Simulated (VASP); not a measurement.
# AlN (Fm-3m) in VASP: further runs

Runs on AlN. Level: PBEsol. Tasks: relaxation of cell and atoms.

Everything below comes from runs of VASP 6.6.1. Logs are shortened: lines on timing, memory, paths and dates and some standing lists are left out, and cuts for length are marked.

## Step 1: The cell of the first run

It takes space group Fm-3m (No. 225, cubic). Conventional cell: a = 3.956 Å, b = 3.956 Å, c = 3.956 Å, α = 90.00°, β = 90.00°, γ = 90.00°. Within 2.6 Å of Al (site symmetry m-3m) lie 6 N at 1.98 Å. N (site symmetry m-3m) has 6 Al at 1.98 Å within 2.6 Å.

## Step 2: Relaxation of cell and atoms, PBEsol, target pressure 20 GPa, at which the enthalpy is minimised

Input file INCAR:

```
PREC = Accurate
ENCUT = 600
EDIFF = 1E-7
ISMEAR = 0
SIGMA = 0.02
LREAL = False
LASPH = True
NELM = 120
ALGO = Normal
ISIF = 3
LWAVE = False
LCHARG = False
GGA = PS
IBRION = 2
NSW = 100
EDIFFG = -0.002
PSTRESS = 200.0
GGA_COMPAT = False
NELMIN = 4
```

Input file KPOINTS:

```
Automatic mesh
0
Gamma
  10 10 10
```

Input file POSCAR:

```
AlN
1.0
    0.0000000000      1.9781223762      1.9781223762
    1.9781223762      0.0000000000      1.9781223762
    1.9781223762      1.9781223762      0.0000000000
Al N
1 1
Direct
    0.5000000000      0.5000000000      0.5000000000
    0.0000000000      0.0000000000      0.0000000000
```

Potentials or basis: VASP PAW PBE potentials, release 64 (Al, N).

On the command line:

```console
cat potpaw_PBE.64/Al/POTCAR potpaw_PBE.64/N/POTCAR > POTCAR
mpirun -np 1 vasp_std > vasp.out
```

OUTCAR:

```text
PREC = Accurate
   ENCUT = 600
   EDIFF = 1E-7
   ISMEAR = 0
   LREAL = False
   LASPH = True
   NELM = 120
   ISIF = 3
   GGA = PS
   IBRION = 2
   NSW = 100
   EDIFFG = -0.002
   PSTRESS = 200.0
   NELMIN = 4

 ion  position               nearest neighbor table
   1  0.500  0.500  0.500-   2 1.98   2 1.98   2 1.98   2 1.98   2 1.98   2 1.98
   2  0.000  0.000  0.000-   1 1.98   1 1.98   1 1.98   1 1.98   1 1.98   1 1.98

  LATTYP: Found a face centered cubic cell.
 ALAT       =     3.9562447524

  Lattice vectors:

 A1 = (   0.0000000000,   1.9781223762,   1.9781223762)
 A2 = (   1.9781223762,   0.0000000000,   1.9781223762)
 A3 = (   1.9781223762,   1.9781223762,   0.0000000000)

Analysis of symmetry for initial positions (statically):
=====================================================================
 Subroutine PRICEL returns:
 Original cell was already a primitive cell.

 Routine SETGRP: Setting up the symmetry group for a
 face centered cubic supercell.

 Subroutine GETGRP returns: Found 48 space group operations
 (whereof 48 operations were pure point group operations)
 out of a pool of 48 trial point group operations.

The static configuration has the point symmetry O_h .

Analysis of symmetry for dynamics (positions and initial velocities):
=====================================================================
 Subroutine PRICEL returns:
 Original cell was already a primitive cell.

 Routine SETGRP: Setting up the symmetry group for a
 face centered cubic supercell.

 Subroutine GETGRP returns: Found 48 space group operations
 (whereof 48 operations were pure point group operations)
 out of a pool of 48 trial point group operations.

The dynamic configuration has the point symmetry O_h .

 Subroutine INISYM returns: Found 48 space group operations
 (whereof 48 operations are pure point group operations),
 and found     1 'primitive' translations

----------------------------------------------------------------------------------------

                                     Primitive cell

  volume of cell :      15.4807

  direct lattice vectors                    reciprocal lattice vectors
     0.000000000  1.978122376  1.978122376    -0.252764948  0.252764948  0.252764948
     1.978122376  0.000000000  1.978122376     0.252764948 -0.252764948  0.252764948
     1.978122376  1.978122376  0.000000000     0.252764948  0.252764948 -0.252764948

  length of vectors
     2.797487492  2.797487492  2.797487492     0.437801733  0.437801733  0.437801733

  position of ions in fractional coordinates (direct lattice)
     0.500000000  0.500000000  0.500000000
     0.000000000  0.000000000  0.000000000

  ion indices of the primitive-cell ions
   primitive index   ion index
                 1           1
                 2           2

----------------------------------------------------------------------------------------

 KPOINTS: Automatic mesh

Automatic generation of k-mesh.
 Grid dimensions read from file:
 generate k-points for:   10   10   10

 Generating k-lattice:

  Cartesian coordinates                     Fractional coordinates (reciprocal lattice)
    -0.025276495  0.025276495  0.025276495     0.100000000  0.000000000  0.000000000
     0.025276495 -0.025276495  0.025276495     0.000000000  0.100000000  0.000000000
     0.025276495  0.025276495 -0.025276495     0.000000000  0.000000000  0.100000000

  Length of vectors
     0.043780173  0.043780173  0.043780173

  Shift w.r.t. Gamma in fractional coordinates (k-lattice)
     0.000000000  0.000000000  0.000000000

 Subroutine IBZKPT returns following result:
 ===========================================

 Found     47 irreducible k-points:

 Following reciprocal coordinates:
            Coordinates               Weight
  0.000000  0.000000  0.000000      1.000000
  0.100000  0.000000  0.000000      8.000000
  0.200000  0.000000  0.000000      8.000000
  0.300000  0.000000  0.000000      8.000000
  0.400000  0.000000  0.000000      8.000000
  0.500000  0.000000  0.000000      4.000000
[... 16 lines left out ...]
  0.300000  0.300000  0.000000      6.000000
  0.400000  0.300000  0.000000     24.000000
 [... further k-points ...]
   k-points           NKPTS =     47   k-points in BZ     NKDIM =     47   number of bands    NBANDS=      8
   number of dos      NEDOS =    301   number of ions     NIONS =      2
   total plane-waves  NPLWV =  13824
   dimension x,y,z NGX =    24 NGY =   24 NGZ =   24
   dimension x,y,z NGXF=    48 NGYF=   48 NGZF=   48
   ions per type =               1   1
   NGX,Y,Z   is equivalent  to a cutoff of  14.26, 14.26, 14.26 a.u.
   NGXF,Y,Z  is equivalent  to a cutoff of  28.52, 28.52, 28.52 a.u.
 SYSTEM =  unknown system
   PREC   = accura    normal or accurate (medium, high low for compatibility)
   ISTART =      0    job   : 0-new  1-cont  2-samecut
   ICHARG =      2    charge: 1-file 2-atom 10-const
   ISPIN  =      1    spin polarized calculation?
   LNONCOLLINEAR =      F non collinear calculations
   LSORBIT =      F    spin-orbit coupling
   LASPH  =      T    aspherical Exc in radial PAW
   ENCUT  =  600.0 eV  44.10 Ry    6.64 a.u.   5.59  5.59  5.59*2*pi/ulx,y,z
   NELM   =    120;   NELMIN=  4; NELMDL= -5     # of ELM steps
   EDIFF  = 0.1E-06   stopping-criterion for ELM
   LREAL  =      F    real-space projection
   EDIFFG = -.2E-02   stopping-criterion for IOM
   NSW    =    100    number of steps for IOM
   IBRION =      2    ionic relax: 0-MD 1-quasi-New 2-CG
   NFREE  =      1    steps in history (QN), initial steepest desc. (CG)
   ISIF   =      3    stress and relaxation
   ISYM   =      2    0-nonsym 1-usesym 2-fastsym
   POTIM  = 0.5000    time-step for ionic-motion
   TEBEG  =    0.0;   TEEND  =   0.0 temperature during run
   PSTRESS=  200.0 pullay stress
   NELECT =       8.0000    total number of electrons
   NUPDOWN=      -1.0000    fix difference up-down
   EMIN   =  10.00;   EMAX   =-10.00  energy-range for DOS
   EFERMI =   0.00;   METHOD = LEGACY
   ISMEAR =     0;   SIGMA  =   0.02  broadening in eV -4-tet -1-fermi 0-gaus
   EFERMI_NEDOS =   21; number of points for ismear=-14 and -15
   IALGO  =     38    algorithm
   IMIX   =      4    mixing-type and parameters
     AMIX     =   0.40;   BMIX     =  1.00
     AMIX_MAG =   1.60;   BMIX_MAG =  1.00
  volume/ion in A,a.u.               =       7.74        52.23
  Fermi-wavevector in a.u.,A,eV,Ry     =   1.313737  2.482602 23.482352  1.725904
  Thomas-Fermi vector in A             =   2.444039
   LORBIT       =      0    0 simple, 1 ext, 2 COOP (PROOUT), +10 PAW based schemes
   GGA     = PS    functional components
   LHFCALC =     F    Hartree Fock is set to
   AEXX    =    0.0000 exact exchange contribution
   IVDW    =     0    specifies the selected vdW correction
   LEPSILON=     F    determine dielectric tensor
   LRPA    =     F    only Hartree local field effects (RPA)
 conjugate gradient relaxation of ions
 non-spin polarized calculation
 Gauss-broadening in eV      SIGMA  =   0.02
  energy-cutoff  :      600.00
  volume of cell :       15.48
 maximum number of plane-waves:       534
 NGX is ok and might be reduce to    24

--------------------------------------- Ionic step        1  -------------------------------------------

 number of electron       8.0000000 magnetization

 Free energy of the ion-electron system (eV)
  ---------------------------------------------------
  ext. energy  EPLUGINS =         0.00000000
  ---------------------------------------------------
  free energy    TOTEN  =       -15.38710861 eV

  energy without entropy =      -15.38710861  energy(sigma->0) =      -15.38710861

------------------------ aborting loop because EDIFF is reached ----------------------------------------

  FORCE on cell =-STRESS in cart. coord.  units (eV):
  Direction    XX          YY          ZZ          XY          YZ          ZX
  --------------------------------------------------------------------------------------
  -------------------------------------------------------------------------------------
  Total        1.9140721      1.9140721      1.9140721      0.0000000      0.0000000      0.0000000
  in kB      198.0976927    198.0976927    198.0976927      0.0000000      0.0000000      0.0000000
  external PRESSURE =      -1.9023073 kB  Pullay stress =     200.0000000 kB
[... 61 lines left out ...]
  enthalpy is  TOTEN    =       -13.4546519828 eV   P V=        1.9298835120

--------------------------------------- Ionic step        3  -------------------------------------------

 number of electron       8.0000000 magnetization

 Free energy of the ion-electron system (eV)
  ---------------------------------------------------
  ext. energy  EPLUGINS =         0.00000000
  ---------------------------------------------------
  free energy    TOTEN  =       -15.38598727 eV

  energy without entropy =      -15.38598727  energy(sigma->0) =      -15.38598727

 E-fermi :  10.9340     XC(G=0): -12.7663

 val. band max:       10.7659396251   @ k =   0.0000   0.0000   0.0000
 cond. band min:      15.7801677120   @ k =   0.5000   0.5000   0.0000
 fundamental gap:      5.0142280869
 Fermi energy:        10.9339502915

 k-point     1 :       0.0000    0.0000    0.0000
  band No.  band energies     occupation
      1      -7.4018      2.00000
      2      10.7659      2.00000
      3      10.7659      2.00000
      4      10.7659      2.00000
      5      17.4155      0.00000
      6      22.9964      0.00000
      7      22.9964      0.00000
      8      22.9964      0.00000
[... 243 lines left out ...]
 k-point    24 :       0.4000    0.3000    0.0000
  band No.  band energies     occupation
      1      -4.1367      2.00000
      2       4.6097      2.00000
      3       7.7509      2.00000
      4       8.3112      2.00000
      5      17.0654      0.00000
      6      17.9880      0.00000
      7      23.6738      0.00000
      8      27.1133      0.00000

 [... further k-points ...]

------------------------ aborting loop because EDIFF is reached ----------------------------------------

  FORCE on cell =-STRESS in cart. coord.  units (eV):
  Direction    XX          YY          ZZ          XY          YZ          ZX
  --------------------------------------------------------------------------------------
  -------------------------------------------------------------------------------------
  Total        1.9322315      1.9322315      1.9322315      0.0000000      0.0000000     -0.0000000
  in kB      200.0937845    200.0937845    200.0937845      0.0000000      0.0000000     -0.0000000
  external PRESSURE =       0.0937845 kB  Pullay stress =     200.0000000 kB
[... 17 lines left out ...]
  FREE ENERGIE OF THE ION-ELECTRON SYSTEM (eV)
  ---------------------------------------------------
  free  energy   TOTEN  =       -15.3859872706 eV

  energy  without entropy=      -15.3859872706  energy(sigma->0) =      -15.38598727

  enthalpy is  TOTEN    =       -13.4546613651 eV   P V=        1.9313259055

 reached required accuracy - stopping structural energy minimisation
```

Wall time 6.7 s (1 thread of Intel Xeon 8259CL, shared host); peak memory 0.13 GiB.

What came out:

- Free energy: -15.3860 eV
- Relaxed volume: 7.74 Å³/atom
- Relaxed cell: a = 2.797 Å, b = 2.797 Å, c = 2.797 Å, α = 60.00°, β = 60.00°, γ = 60.00°
- Space group after relaxing (to 0.1 Å): Fm-3m (No. 225)
- Energy change on relaxing (the run minimises the enthalpy): +0.6 meV/atom
- Ionic steps: 3
- Pressure after relaxing: 20.0 GPa
- Band gap on the k mesh: 5.01 eV (least direct gap 6.65 eV)

The path:
| step | energy change (eV) | largest force (eV/Å) | pressure (GPa) | volume (Å³) |
| --- | --- | --- | --- | --- |
| 1 | 0.0000 | 0.0000 | 19.81 | 15.48 |
| 2 | 0.0026 | 0.0000 | 20.26 | 15.46 |
| 3 | 0.0011 | 0.0000 | 20.01 | 15.47 |

Final structure:
```cif
data_structure
_symmetry_space_group_name_H-M 'P 1'
_symmetry_Int_Tables_number 1
_cell_length_a 2.7969
_cell_length_b 2.7969
_cell_length_c 2.7969
_cell_angle_alpha 60.000
_cell_angle_beta 60.000
_cell_angle_gamma 60.000
_cell_volume 15.47
loop_
_atom_site_label
_atom_site_type_symbol
_atom_site_fract_x
_atom_site_fract_y
_atom_site_fract_z
_atom_site_occupancy
Al1 Al 0.50000 0.50000 0.50000 1
N1 N 0.00000 0.00000 0.00000 1
```

Caveat: the cell is relaxed towards a set pressure, so the run minimises the enthalpy, not the energy; the PAW data sets were made with another functional, which shifts forces and pressure a little.

## Step 3: Relaxation of cell and atoms, PBEsol, target pressure 20 GPa, at which the enthalpy is minimised

This run uses another cell than the first one, of 8.42 Å³/atom.

Input file INCAR:

```
SYSTEM = AlN
ALGO = Normal
EDIFF = 1E-7
EDIFFG = -0.002
ENCUT = 600
GGA = PS
GGA_COMPAT = .False.
IBRION = 2
ISIF = 3
ISMEAR = 0
LASPH = .True.
LCHARG = .False.
LREAL = .False.
LWAVE = .False.
NELM = 120
NELMIN = 4
NSW = 100
PREC = Accurate
PSTRESS = 200.0
SIGMA = 0.02
```

Input file KPOINTS:

```
k-points
0
Gamma
  10 10 10
  0 0 0
```

Input file POSCAR:

```
AlN
1.0
    0.0000000000      2.0345180000      2.0345180000
    2.0345180000      0.0000000000      2.0345180000
    2.0345180000      2.0345180000      0.0000000000
Al N
1 1
Direct
    0.5000000000      0.5000000000      0.5000000000
    0.0000000000      0.0000000000      0.0000000000
```

Potentials or basis: VASP PAW PBE potentials, release 64 (Al, N).

On the command line:

```console
cat potpaw_PBE.64/Al/POTCAR potpaw_PBE.64/N/POTCAR > POTCAR
mpirun -np 1 vasp_std > vasp.out
```

It took 20 s on 1 thread of Intel Xeon 8259CL, shared host; peak memory 0.14 GiB.

It converged, with:

| Item | Value |
| --- | --- |
| Free energy | -15.3886 eV |
| Relaxed volume | 7.73 Å³/atom |
| Relaxed cell | a = 2.797 Å, b = 2.797 Å, c = 2.797 Å, α = 60.00°, β = 60.00°, γ = 60.00° |
| Space group after relaxing (to 0.1 Å) | Fm-3m (No. 225) |
| Energy change on relaxing (the run minimises the enthalpy) | +29.0 meV/atom |
| Ionic steps | 7 |
| Pressure after relaxing | 20.0 GPa |
| Band gap on the k mesh | 5.01 eV (least direct gap 6.65 eV) |

Step by step:
| step | energy change (eV) | largest force (eV/Å) | pressure (GPa) | volume (Å³) |
| --- | --- | --- | --- | --- |
| 1 | 0.0000 | 0.0000 | -4.72 | 16.84 |
| 2 | 0.4670 | 0.0000 | 65.68 | 13.87 |
| 3 | 0.0539 | 0.0000 | 19.26 | 15.50 |
| 4 | 0.0576 | 0.0000 | 19.92 | 15.47 |
| 5 | 0.0609 | 0.0000 | 20.51 | 15.45 |
| 6 | 0.0549 | 0.0000 | 19.43 | 15.50 |
| 7 | 0.0581 | 0.0000 | 20.01 | 15.47 |

Final structure:
```
Al N
1.0
     0.00000    1.97765    1.97765
     1.97765    0.00000    1.97765
     1.97765    1.97765    0.00000
Al N
1 1
Direct
  0.50000 0.50000 0.50000
  0.00000 0.00000 0.00000
```

Levels at points of the mesh, in eV from the valence-band top:
```
           k point  band 1  band 2  band 3  band 4  band 5  band 6  band 7  band 8
(0.00, 0.00, 0.00)  -18.17    0.00    0.00    0.00    6.65   12.23   12.23   12.23
(0.50, 0.00, 0.00)  -14.60   -8.80   -1.22   -1.22    6.47   11.44   11.44   14.24
(0.50, 0.50, 0.00)  -13.50   -7.91   -3.00   -3.00    5.01    5.20   14.79   18.22
```

Caveat: the cell is relaxed towards a set pressure, so the run minimises the enthalpy, not the energy; the PAW data sets were made with another functional, which shifts forces and pressure a little. A k mesh can miss the band edges.
